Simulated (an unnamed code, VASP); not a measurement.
Two plane-wave programs on Fe3Co

Contents of POSCAR:

```
Fe3Co
1.0
    4.0235794450      0.0000000000      0.0000000000
    0.0000000000      4.0235794450      0.0000000000
    0.0000000000      0.0000000000      2.8277051700
Fe Co
3 1
Direct
    0.5000000000      0.5000000000      0.0000000000
    0.5000000000      0.0000000000      0.5000000000
    0.0000000000      0.5000000000      0.5000000000
    0.0000000000      0.0000000000      0.0000000000
```

File INCAR.step1:

```
ALGO     = Normal         # electronic algorithm
EDIFF    = 1E-4           # SCF threshold, eV
ENCUT    = 520            # plane-wave cutoff, eV
GGA      = PE             # functional
ISMEAR   = 0              # smearing method
ISPIN    = 2              # spin polarisation
LASPH    = T              # aspherical terms in the spheres
LCHARG   = F              # write CHGCAR
LMAXMIX  = 4              # l up to which the mixer works
LREAL    = F              # projectors in reciprocal space
LWAVE    = T              # write WAVECAR
MAGMOM   = 2.96 3.16 3.16 2.11 # initial moments
NBANDS   = 28             # bands
NELM     = 150            # most SCF steps
PREC     = Accurate       # precision mode
SIGMA    = 0.1            # smearing width, eV
```

File INCAR.step2:

```
ALGO     = Normal         # electronic algorithm
EDIFF    = 1E-6           # SCF threshold, eV
ENCUT    = 520            # plane-wave cutoff, eV
ISIF     = 2              # what is computed and relaxed
ISMEAR   = 0              # smearing method
ISPIN    = 2              # spin polarisation
ISTART   = 1            
LASPH    = T              # aspherical terms in the spheres
LCHARG   = T              # write CHGCAR
LELF     = T              # ELF
LMAXMIX  = 4              # l up to which the mixer works
LMIXTAU  = T            
LORBIT   = 11             # projections on sites
LREAL    = F              # projectors in reciprocal space
LVHAR    = T            
LWAVE    = F              # write WAVECAR
MAGMOM   = 2.96 3.16 3.16 2.11 # initial moments
METAGGA  = R2SCAN         # meta-GGA
NBANDS   = 28             # bands
NELM     = 150            # most SCF steps
PREC     = Accurate       # precision mode
SIGMA    = 0.1            # smearing width, eV
```

File KPOINTS:

```
k-points
0
Gamma
  5 5 7
```

Input for the unnamed code:

```yaml
crystal:
  lattice:
    - [4.023579445, 0.0, 0.0]
    - [0.0, 4.023579445, 0.0]
    - [0.0, 0.0, 2.82770517]
  atoms:
    - { symbol: Fe, position: [0.5, 0.5, 0.0], spin: 2.96 }
    - { symbol: Fe, position: [0.5, 0.0, 0.5], spin: 3.16 }
    - { symbol: Fe, position: [0.0, 0.5, 0.5], spin: 3.16 }
    - { symbol: Co, position: [0.0, 0.0, 0.0], spin: 2.11 }
basis:
  ecutwfc: 500
kpoints:
  mp_grid: { grid: [5, 5, 7] }
hamiltonian:
  xc: r2scan
scf:
  occupations: { method: gaussian, width: 0.1 }
output:
  forces: true
  stress: true
  eigenvalues: true
  populations: true
magnetization:
  spin_polarized: true
```

Alike in both runs: task single point; functional r2SCAN; k mesh 5 × 5 × 7; occupations gaussian, width 0.1 eV; collinear spin.

|  | VASP | unnamed code |
| --- | --- | --- |
| version | VASP 6.6.1 | unnamed code |
| potentials or method | VASP PAW PBE potentials, release 64 (Fe, Co) | scalar-relativistic, plane waves, PAW |
| plane-wave cutoff (eV) | 520 | 500 |
| valence electrons in the cell | 33 | 65 |

|  | VASP | unnamed code | unnamed code less VASP |
| --- | --- | --- | --- |
| gap on the k mesh at the Fermi level (eV) | none | none | - |
| pressure (GPa) | 0.1 | 0.3 | +0.25 |
| traceless stress, the component that is largest in VASP (GPa) | -0.35 | -0.47 | -0.123 |
| net moment per atom (μB) | 2.44 | 2.45 | +0.003 |
| size of the moment on the site where the two differ most (μB) | 1.82 | 1.92 | +0.107 |

VASP's potentials were made for PBE, not for r2SCAN. Site moments also hang on the region over which each program counts them. A gap of «none» marks a metal or a gap that the smearing closes. VASP's potentials hold 33 valence electrons a cell and the unnamed code's 65, so a difference there can come from the potentials and not from the codes. The unnamed code's warnings: stability check not made.

Run times:

- unnamed code: 17 s of wall time on 1 thread of an Intel Xeon 6975P-C (Granite Rapids), started by `dft run input.yaml --threads 1 --pin off --max-ram 2560MiB --backend cpu --events-out ev --progress --plain --runs-dir out`.

Each time is that of a single run on a shared host, so it is rough. A run may also have computed things that aren't shown. The unnamed code was a development build. These times show the scale of the cost.
